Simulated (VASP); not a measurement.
Wanted: the native input for a VASP 6.6.1 run.

- Task: single point
- Functional: PBE
- Dispersion: D3(BJ)
- Potentials or basis: VASP PAW PBE potentials, release 64 (C, Si)
- Cutoff: 520 eV
- k mesh: 9 × 9 × 1
- Occupations: gaussian, width 0.02 eV
- Spin: no spin polarisation
- Dipole correction: yes
- Further INCAR settings: ALGO = Normal; EDIFF = 1e-06; NBANDS = 11; NELMDL = -8

The structure of SiC lies in POSCAR:

```
SiC
1.0
    2.9760000000      0.0000000000      0.0000000000
   -1.4880000000      2.5772916017      0.0000000000
    0.0000000000      0.0000000000     28.0000000000
C Si
1 1
Direct
    0.3333333333      0.6666666667      0.5076607143
    0.6666666667      0.3333333333      0.4923392857
```

One way to write it, as run:

INCAR

```
SYSTEM = SiC
ALGO = Normal
DIPOL = 0.5 0.5 0.500
EDIFF = 1E-6
ENCUT = 520
GGA = PE
GGA_COMPAT = .FALSE.
IDIPOL = 3
ISIF = 2
ISMEAR = 0
IVDW = 12
LASPH = .TRUE.
LCHARG = .FALSE.
LDIPOL = .TRUE.
LREAL = .FALSE.
LWAVE = .FALSE.
NBANDS = 11
NELM = 120
NELMDL = -8
PREC = Accurate
SIGMA = 0.02
```

KPOINTS

```
k-points
0
G
  9 9 1
  0 0 0
```

Potentials or basis: VASP PAW PBE potentials, release 64 (C, Si).

Command:

```bash
$ cat potpaw_PBE.64/C/POTCAR potpaw_PBE.64/Si/POTCAR > POTCAR
$ mpirun -np 1 vasp_std > vasp.out
```

It gave:

```
Largest force              : 2.101 eV/Å
Band gap on the k mesh     : 1.86 eV (least direct gap 1.97 eV)
Dispersion energy per atom : -0.131 eV
```

Run time: 43 s on 1 thread of Intel(R) Xeon(R) Platinum 8559C (Emerald Rapids), on a shared host, peak memory 0.34 GiB.
